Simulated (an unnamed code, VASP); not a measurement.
## Two plane-wave programs on Mg2Ge

```
Ge Mg
1.0
     0.00000    3.31043    3.31043
     3.31043    0.00000    3.31043
     3.31043    3.31043    0.00000
Ge Mg
1 2
Direct
  0.00000 0.00000 0.00000
  0.25000 0.25000 0.25000
  0.75000 0.75000 0.75000
```

Change from the starting cell: hydrostatic strain +4.0%.

Alike in both runs: task single point; functional HSE06; k mesh 6 × 6 × 6; no spin polarisation.

|  | VASP | unnamed code |
| --- | --- | --- |
| version | VASP 6.6.1 | unnamed code |
| potentials or method | VASP PAW PBE potentials, release 64 (Ge_d, Mg) | plane waves, PAW |
| plane-wave cutoff (eV) | 520 | 420 |
| occupations | gaussian, width 0.01 eV | fixed |
| valence electrons in the cell | 18 | 34 |

|  | VASP | unnamed code | unnamed code less VASP |
| --- | --- | --- | --- |
| gap on the k mesh at the Fermi level (eV) | 0.58 | 0.58 | +0.002 |
| pressure (GPa) | -4.9 | -4.9 | +0.09 |

VASP's potentials hold 18 valence electrons a cell and the unnamed code's 34, so a difference there can come from the potentials and not from the codes. The unnamed code's warnings: stress exchange threshold loose, stress scf threshold loose.

Time and hardware:

|  | VASP | unnamed code |
| --- | --- | --- |
| wall time | not given | 26 s |
| run on | 1 core | 4 threads |
| processor | Intel Xeon Platinum 8259CL (Skylake/Cascade Lake) | Intel Xeon 6975P-C (Granite Rapids) |
| launch command | `mpirun -np 1 vasp_std > vasp.out` | `dft run input.yaml --threads 4 --pin off --max-ram 4608MiB --backend cpu --events-out ev --progress --plain --runs-dir out` |

Each time is that of a single run on a host shared with other jobs, which can slow it. A time includes anything else that the run computed. The unnamed code was a development build.
